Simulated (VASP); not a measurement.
# Cr (Fm-3m) in VASP: a series of runs

The runs below take Cr through single point, with r2SCAN.

All numbers are computed with VASP 6.6.1; they aren't measurements. Logs are shortened: lines on timing, memory, paths and dates and some standing lists are left out, and cuts for length are marked.

## 1. The cell of the first run

It takes space group Fm-3m (No. 225, cubic). Conventional cell: a = 3.448 Å, b = 3.448 Å, c = 3.448 Å, α = 90.00°, β = 90.00°, γ = 90.00°. Cr (site symmetry m-3m) has 12 Cr at 2.44 Å within 3.2 Å.

## 2. Single point, r2SCAN (volume scaled by 0.88)

POSCAR

```
Cr
1.0
    0.0000000000      1.7241351687      1.7241351687
    1.7241351687      0.0000000000      1.7241351687
    1.7241351687      1.7241351687      0.0000000000
Cr
1
Direct
    0.0000000000      0.0000000000      0.0000000000
```

INCAR.step1

```
SYSTEM = Cr
  ALGO = Normal
  EDIFF = 1E-4
  ENCUT = 520
  GGA = PE
  ISMEAR = -1
  LASPH = .True.
  LCHARG = .False.
  LREAL = .False.
  LWAVE = .True.
  NBANDS = 12
  NELM = 60
  PREC = Accurate
  SIGMA = 0.1
```

INCAR.step2

```
SYSTEM = Cr
  ALGO = Normal
  EDIFF = 1E-7
  ENCUT = 520
  ISIF = 2
  ISMEAR = -1
  ISTART = 1
  LASPH = .True.
  LCHARG = .False.
  LMIXTAU = .True.
  LREAL = .False.
  LWAVE = .False.
  METAGGA = R2SCAN
  NBANDS = 12
  NELM = 60
  PREC = Accurate
  SIGMA = 0.1
```

KPOINTS

```
k-points
0
Gamma
  17 17 17
  0 0 0
```

Potentials or basis: VASP PAW PBE potentials, release 64 (Cr_pv).

Command:

```sh
$ cat potpaw_PBE.64/Cr_pv/POTCAR > POTCAR
$ cp INCAR.step1 INCAR
$ mpirun -np 1 vasp_std > vasp.out
$ cp INCAR.step2 INCAR
$ mpirun -np 1 vasp_std > vasp.out
```

OUTCAR:

```text
SYSTEM = Cr
   EDIFF = 1E-7
   ENCUT = 520
   ISIF = 2
   ISMEAR = -1
   ISTART = 1
   LASPH = .True.
   LREAL = .False.
   METAGGA = R2SCAN
   NELM = 60
   PREC = Accurate

 ion  position               nearest neighbor table
   1  0.000  0.000  0.000-

  LATTYP: Found a face centered cubic cell.
 ALAT       =     3.4482703374

  Lattice vectors:

 A1 = (   0.0000000000,   1.7241351687,   1.7241351687)
 A2 = (   1.7241351687,   0.0000000000,   1.7241351687)
 A3 = (   1.7241351687,   1.7241351687,   0.0000000000)

Analysis of symmetry for initial positions (statically):
=====================================================================
 Subroutine PRICEL returns:
 Original cell was already a primitive cell.

 Routine SETGRP: Setting up the symmetry group for a
 face centered cubic supercell.

 Subroutine GETGRP returns: Found 48 space group operations
 (whereof 48 operations were pure point group operations)
 out of a pool of 48 trial point group operations.

The static configuration has the point symmetry O_h .

Analysis of symmetry for dynamics (positions and initial velocities):
=====================================================================
 Subroutine PRICEL returns:
 Original cell was already a primitive cell.

 Routine SETGRP: Setting up the symmetry group for a
 face centered cubic supercell.

 Subroutine GETGRP returns: Found 48 space group operations
 (whereof 48 operations were pure point group operations)
 out of a pool of 48 trial point group operations.

The dynamic configuration has the point symmetry O_h .

 Subroutine INISYM returns: Found 48 space group operations
 (whereof 48 operations are pure point group operations),
 and found     1 'primitive' translations

----------------------------------------------------------------------------------------

                                     Primitive cell

  volume of cell :      10.2505

  direct lattice vectors                    reciprocal lattice vectors
     0.000000000  1.724135169  1.724135169    -0.290000465  0.290000465  0.290000465
     1.724135169  0.000000000  1.724135169     0.290000465 -0.290000465  0.290000465
     1.724135169  1.724135169  0.000000000     0.290000465  0.290000465 -0.290000465

  length of vectors
     2.438295339  2.438295339  2.438295339     0.502295539  0.502295539  0.502295539

  position of ions in fractional coordinates (direct lattice)
     0.000000000  0.000000000  0.000000000

  ion indices of the primitive-cell ions
[... 75 lines left out ...]
   LREAL  =      F    real-space projection
   EDIFFG = 0.1E-05   stopping-criterion for IOM
   NSW    =      0    number of steps for IOM
   IBRION =     -1    ionic relax: 0-MD 1-quasi-New 2-CG
   NFREE  =      0    steps in history (QN), initial steepest desc. (CG)
   ISIF   =      2    stress and relaxation
   ISYM   =      2    0-nonsym 1-usesym 2-fastsym
   POTIM  = 0.5000    time-step for ionic-motion
   TEBEG  =    0.0;   TEEND  =   0.0 temperature during run
   PSTRESS=    0.0 pullay stress
   NELECT =      12.0000    total number of electrons
   NUPDOWN=      -1.0000    fix difference up-down
   EMIN   =  10.00;   EMAX   =-10.00  energy-range for DOS
   EFERMI =   0.00;   METHOD = LEGACY
   ISMEAR =    -1;   SIGMA  =   0.10  broadening in eV -4-tet -1-fermi 0-gaus
   EFERMI_NEDOS =   21; number of points for ismear=-14 and -15
   IALGO  =     38    algorithm
   IMIX   =      4    mixing-type and parameters
     AMIX     =   0.40;   BMIX     =  1.00
     AMIX_MAG =   1.60;   BMIX_MAG =  1.00
  volume/ion in A,a.u.               =      10.25        69.17
  Fermi-wavevector in a.u.,A,eV,Ry     =   1.725390  3.260514 40.504144  2.976971
  Thomas-Fermi vector in A             =   2.800900
   LORBIT       =      0    0 simple, 1 ext, 2 COOP (PROOUT), +10 PAW based schemes
   METAGGA = R2SCAN    functional components
   LHFCALC =     F    Hartree Fock is set to
   AEXX    =    0.0000 exact exchange contribution
   IVDW    =     0    specifies the selected vdW correction
   LEPSILON=     F    determine dielectric tensor
   LRPA    =     F    only Hartree local field effects (RPA)
 non-spin polarized calculation
  energy-cutoff  :      520.00
  volume of cell :       10.25
 maximum number of plane-waves:       291
   NGX =  9   NGY =  9   NGZ =  9

 number of electron      12.0000005 magnetization

 Free energy of the ion-electron system (eV)
  ---------------------------------------------------
  ext. energy  EPLUGINS =         0.00000000
  ---------------------------------------------------
  free energy    TOTEN  =       -14.20441655 eV

  energy without entropy =      -14.15873123  energy(sigma->0) =      -14.18157389

 E-fermi :  12.4615     XC(G=0): -15.7607

 val. band max:       12.4557065749   @ k =   0.3529   0.2941   0.0588
 cond. band min:      12.4669472713   @ k =   0.2353   0.1176   0.0588
 fundamental gap:      0.0112406963
 Fermi energy:        12.4614868781

 k-point     1 :       0.0000    0.0000    0.0000
  band No.  band energies     occupation
      1     -31.2369      2.00000
      2     -31.2369      2.00000
      3     -31.2369      2.00000
      4       3.9349      2.00000
      5      11.8423      1.99592
      6      11.8423      1.99592
      7      11.8423      1.99592
      8      14.2791      0.00000
      9      14.2791      0.00000
     10      16.4057      0.00000
     11      33.7300      0.00000
     12      40.8720      0.00000
[... 331 lines left out ...]
 k-point    24 :      -0.1176    0.0588    0.0000
  band No.  band energies     occupation
      1     -31.5143      2.00000
      2     -31.3047      2.00000
      3     -31.2578      2.00000
      4       4.9515      2.00000
      5      11.3229      1.99998
      6      12.1658      1.90119
      7      12.1795      1.88749
      8      13.9151      0.00000
      9      14.3296      0.00000
     10      16.4041      0.00000
     11      34.1385      0.00000
     12      36.2690      0.00000

 [... further k-points ...]
[... 5 lines left out ...]
  --------------------------------------------------------------------------------------
  -------------------------------------------------------------------------------------
  Total        2.7746656      2.7746656      2.7746656      0.0000000      0.0000000     -0.0000000
  in kB      433.6879015    433.6879015    433.6879015      0.0000000      0.0000000     -0.0000000
  external PRESSURE =     433.6879015 kB  Pullay stress =       0.0000000 kB

 VOLUME and BASIS-vectors are now :
 -----------------------------------------------------------------------------
  energy-cutoff  :      520.00
  volume of cell :       10.25
      direct lattice vectors                 reciprocal lattice vectors
     0.000000000  1.724135169  1.724135169    -0.290000465  0.290000465  0.290000465
     1.724135169  0.000000000  1.724135169     0.290000465 -0.290000465  0.290000465
     1.724135169  1.724135169  0.000000000     0.290000465  0.290000465 -0.290000465

 POSITION                                       TOTAL-FORCE (eV/Angst)
 -----------------------------------------------------------------------------------
      0.00000      0.00000      0.00000         0.000000      0.000000      0.000000
 -----------------------------------------------------------------------------------
    total drift:                                0.000000     -0.000000     -0.000000

  FREE ENERGIE OF THE ION-ELECTRON SYSTEM (eV)
  ---------------------------------------------------
  free  energy   TOTEN  =       -14.2044165508 eV

  energy  without entropy=      -14.1587312325  energy(sigma->0) =      -14.18157389
```

OUTCAR.step1:

```text
SYSTEM = Cr
   EDIFF = 1E-4
   ENCUT = 520
   GGA = PE
   ISMEAR = -1
   LASPH = .True.
   LREAL = .False.
[... 575 lines left out ...]
 -----------------------------------------------------------------------------------
      0.00000      0.00000      0.00000         0.000000     -0.000000     -0.000000
 -----------------------------------------------------------------------------------
    total drift:                                0.000000     -0.000000     -0.000000

  FREE ENERGIE OF THE ION-ELECTRON SYSTEM (eV)
  ---------------------------------------------------
  free  energy   TOTEN  =        -8.9399624797 eV

  energy  without entropy=       -8.8914453969  energy(sigma->0) =       -8.91570394
```

OSZICAR.step1:

```text
N       E                     dE             d eps       ncg     rms          rms(c)
DAV:   1     0.786618328755E+02    0.78662E+02   -0.70163E+03  3976   0.123E+03
DAV:   2    -0.913970939410E+01   -0.87802E+02   -0.84618E+02  4036   0.300E+02
DAV:   3    -0.102548659438E+02   -0.11152E+01   -0.11063E+01  4372   0.400E+01
DAV:   4    -0.102601977555E+02   -0.53318E-02   -0.53313E-02  4300   0.274E+00
DAV:   5    -0.102602545588E+02   -0.56803E-04   -0.56803E-04  4328   0.262E-01    0.144E+01
DAV:   6    -0.896995471287E+01    0.12903E+01   -0.27538E+00  4168   0.307E+01    0.141E+00
DAV:   7    -0.895015379880E+01    0.19801E-01   -0.27368E-02  4140   0.195E+00    0.815E-01
DAV:   8    -0.893990964888E+01    0.10244E-01   -0.27931E-03  4172   0.774E-01    0.902E-02
DAV:   9    -0.893996247972E+01   -0.52831E-04   -0.15090E-04  3540   0.181E-01
   1 F= -.89399625E+01 E0= -.89157039E+01  d E =-.485171E-01
```

It took 2.1 min on 1 thread of Intel Xeon 8259CL, shared host; peak memory 0.14 GiB.

What came out:

```yaml
Free_energy: -14.2044 eV
Pressure: 43.4 GPa
Band_gap_on_the_k_mesh: zero (band 6 reaches 15.76 eV, above the bottom of band 7 at 11.84 eV)
```

Caveat: the PAW data sets were made with another functional, which shifts forces and pressure a little; the run has no spin polarisation. Spin polarisation is off, so any magnetic state and its effect on volume and gap are missing.

## 3. Single point, r2SCAN (volume scaled by 0.92)

POSCAR

```
Cr
1.0
    0.0000000000      1.7498723239      1.7498723239
    1.7498723239      0.0000000000      1.7498723239
    1.7498723239      1.7498723239      0.0000000000
Cr
1
Direct
    0.0000000000      0.0000000000      0.0000000000
```

INCAR.step1

```
PREC = Accurate
ENCUT = 520
ISMEAR = -1
SIGMA = 0.1
LREAL = False
LASPH = True
NELM = 80
NBANDS = 12
GGA = PE
ALGO = Normal
EDIFF = 1E-4
LWAVE = True
LCHARG = False
```

INCAR.step2

```
PREC = Accurate
ENCUT = 520
EDIFF = 1E-6
ISMEAR = -1
SIGMA = 0.1
LREAL = False
LASPH = True
NELM = 80
ALGO = Normal
ISIF = 2
LWAVE = False
LCHARG = False
METAGGA = R2SCAN
LMIXTAU = True
NBANDS = 12
ISTART = 1
```

KPOINTS

```
regular mesh
0
Gamma
  17 17 17
```

Potentials or basis: VASP PAW PBE potentials, release 64 (Cr_pv).

Command:

```sh
$ cat potpaw_PBE.64/Cr_pv/POTCAR > POTCAR
$ cp INCAR.step1 INCAR
$ mpirun -np 1 vasp_std > vasp.out
$ cp INCAR.step2 INCAR
$ mpirun -np 1 vasp_std > vasp.out
```

OUTCAR:

```text
PREC = Accurate
   ENCUT = 520
   EDIFF = 1E-6
   ISMEAR = -1
   LREAL = False
   LASPH = True
   NELM = 80
   ISIF = 2
   METAGGA = R2SCAN
   ISTART = 1

 ion  position               nearest neighbor table
   1  0.000  0.000  0.000-

  LATTYP: Found a face centered cubic cell.
 ALAT       =     3.4997446478

  Lattice vectors:

 A1 = (   0.0000000000,   1.7498723239,   1.7498723239)
 A2 = (   1.7498723239,   0.0000000000,   1.7498723239)
 A3 = (   1.7498723239,   1.7498723239,   0.0000000000)

Analysis of symmetry for initial positions (statically):
=====================================================================
 Subroutine PRICEL returns:
 Original cell was already a primitive cell.

 Routine SETGRP: Setting up the symmetry group for a
 face centered cubic supercell.

 Subroutine GETGRP returns: Found 48 space group operations
 (whereof 48 operations were pure point group operations)
 out of a pool of 48 trial point group operations.

The static configuration has the point symmetry O_h .

Analysis of symmetry for dynamics (positions and initial velocities):
[... 158 lines left out ...]
 val. band max:       11.7766388277   @ k =   0.1765   0.1176   0.0000
 cond. band min:      11.7849012379   @ k =  -0.4118   0.1765   0.0588
 fundamental gap:      0.0082624102
 Fermi energy:        11.7835124560

 k-point     1 :       0.0000    0.0000    0.0000
  band No.  band energies     occupation
      1     -32.0189      2.00000
      2     -32.0189      2.00000
      3     -32.0189      2.00000
      4       3.3750      2.00000
      5      11.2092      1.99361
      6      11.2093      1.99361
      7      11.2093      1.99361
      8      13.5084      0.00000
      9      13.5085      0.00000
     10      15.5590      0.00000
     11      32.7836      0.00000
     12      39.6223      0.00000
[... 331 lines left out ...]
 k-point    24 :      -0.1176    0.0588    0.0000
  band No.  band energies     occupation
      1     -32.2596      2.00000
      2     -32.0781      2.00000
      3     -32.0374      2.00000
      4       4.3535      2.00000
      5      10.7210      1.99995
      6      11.5145      1.87283
      7      11.5259      1.85856
      8      13.1709      0.00000
      9      13.5567      0.00000
     10      15.5574      0.00000
     11      33.0142      0.00000
     12      35.0955      0.00000

 [... further k-points ...]
[... 5 lines left out ...]
  --------------------------------------------------------------------------------------
  -------------------------------------------------------------------------------------
  Total        1.7514238      1.7514238      1.7514238      0.0000000     -0.0000000      0.0000000
  in kB      261.8501042    261.8501042    261.8501042      0.0000000     -0.0000000      0.0000000
  external PRESSURE =     261.8501042 kB  Pullay stress =       0.0000000 kB

 VOLUME and BASIS-vectors are now :
 -----------------------------------------------------------------------------
  energy-cutoff  :      520.00
  volume of cell :       10.72
      direct lattice vectors                 reciprocal lattice vectors
     0.000000000  1.749872324  1.749872324    -0.285735132  0.285735132  0.285735132
     1.749872324  0.000000000  1.749872324     0.285735132 -0.285735132  0.285735132
     1.749872324  1.749872324  0.000000000     0.285735132  0.285735132 -0.285735132

 POSITION                                       TOTAL-FORCE (eV/Angst)
 -----------------------------------------------------------------------------------
      0.00000      0.00000      0.00000         0.000000     -0.000000      0.000000
 -----------------------------------------------------------------------------------
    total drift:                                0.000000      0.000000     -0.000000

  FREE ENERGIE OF THE ION-ELECTRON SYSTEM (eV)
  ---------------------------------------------------
  free  energy   TOTEN  =       -14.3047935967 eV

  energy  without entropy=      -14.2562474607  energy(sigma->0) =      -14.28052053
```

OUTCAR.step1:

```text
PREC = Accurate
   ENCUT = 520
   ISMEAR = -1
   LREAL = False
   LASPH = True
   NELM = 80
[... 574 lines left out ...]
 POSITION                                       TOTAL-FORCE (eV/Angst)
 -----------------------------------------------------------------------------------
      0.00000      0.00000      0.00000         0.000000      0.000000      0.000000
 -----------------------------------------------------------------------------------
    total drift:                               -0.000000      0.000000      0.000000

  FREE ENERGIE OF THE ION-ELECTRON SYSTEM (eV)
  ---------------------------------------------------
  free  energy   TOTEN  =        -9.0521479175 eV

  energy  without entropy=       -9.0008865885  energy(sigma->0) =       -9.02651725
```

OSZICAR.step1:

```text
N       E                     dE             d eps       ncg     rms          rms(c)
DAV:   1     0.793573986005E+02    0.79357E+02   -0.70242E+03  4000   0.121E+03
DAV:   2    -0.929528328507E+01   -0.88653E+02   -0.85532E+02  4044   0.300E+02
DAV:   3    -0.104594740234E+02   -0.11642E+01   -0.11560E+01  4352   0.407E+01
DAV:   4    -0.104652713227E+02   -0.57973E-02   -0.57971E-02  4344   0.286E+00
DAV:   5    -0.104653369723E+02   -0.65650E-04   -0.65650E-04  4292   0.280E-01    0.136E+01
DAV:   6    -0.908021867764E+01    0.13851E+01   -0.31187E+00  4180   0.322E+01    0.142E+00
DAV:   7    -0.906230409551E+01    0.17915E-01   -0.36151E-02  4088   0.245E+00    0.818E-01
DAV:   8    -0.905211552222E+01    0.10189E-01   -0.25381E-03  4308   0.758E-01    0.107E-01
DAV:   9    -0.905214791754E+01   -0.32395E-04   -0.28525E-04  3996   0.266E-01
   1 F= -.90521479E+01 E0= -.90265173E+01  d E =-.512613E-01
```

It took 2.2 min on 1 thread of Intel Xeon 8259CL, shared host; peak memory 0.14 GiB.

Results:

| Property | Result |
| --- | --- |
| Free energy | -14.3048 eV |
| Pressure | 26.2 GPa |
| Band gap on the k mesh | zero (band 6 reaches 14.89 eV, above the bottom of band 7 at 11.21 eV) |

Caveat: the PAW data sets were made with another functional, which shifts forces and pressure a little; the run has no spin polarisation.

## 4. Single point, r2SCAN (volume scaled by 0.96)

POSCAR

```
Cr
1.0
    0.0000000000      1.7748738778      1.7748738778
    1.7748738778      0.0000000000      1.7748738778
    1.7748738778      1.7748738778      0.0000000000
Cr
1
Direct
    0.0000000000      0.0000000000      0.0000000000
```

INCAR.step1

```
  ALGO = Normal
  EDIFF = 1E-4
  ENCUT = 520
  GGA = PE
  ISMEAR = -1
  LASPH = T
  LCHARG = F
  LREAL = F
  LWAVE = T
  NBANDS = 12
  NELM = 100
  PREC = Accurate
  SIGMA = 0.1
```

INCAR.step2

```
  ALGO = Normal
  EDIFF = 1E-7
  ENCUT = 520
  ISIF = 2
  ISMEAR = -1
  ISTART = 1
  LASPH = T
  LCHARG = F
  LMIXTAU = T
  LREAL = F
  LWAVE = F
  METAGGA = R2SCAN
  NBANDS = 12
  NELM = 100
  PREC = Accurate
  SIGMA = 0.1
```

KPOINTS

```
k-points
0
Gamma
  17 17 17
```

Command:

```sh
$ cat potpaw_PBE.64/Cr_pv/POTCAR > POTCAR
$ cp INCAR.step1 INCAR
$ mpirun -np 1 vasp_std > vasp.out
$ cp INCAR.step2 INCAR
$ mpirun -np 1 vasp_std > vasp.out
```

Wall time 2.6 min (1 thread of Intel Xeon 8259CL, shared host); peak memory 0.14 GiB.

Results (log left out):

```
Free energy            : -14.3598 eV
Pressure               : 12.2 GPa
Band gap on the k mesh : zero (band 6 reaches 14.10 eV, above the bottom of band 7 at 10.62 eV)
```

Levels at points of the mesh, in eV from the Fermi level:
```csv
k point,band 4,band 5,band 6,band 7,band 8,band 9
"(0.00, 0.00, 0.00)",-8.28,-0.54,-0.54,-0.54,1.64,1.64
```

Caveat: the PAW data sets were made with another functional, which shifts forces and pressure a little; the run has no spin polarisation. Spin polarisation is off, so any magnetic state and its effect on volume and gap are missing.

(Part 1 of 2 ends here.)
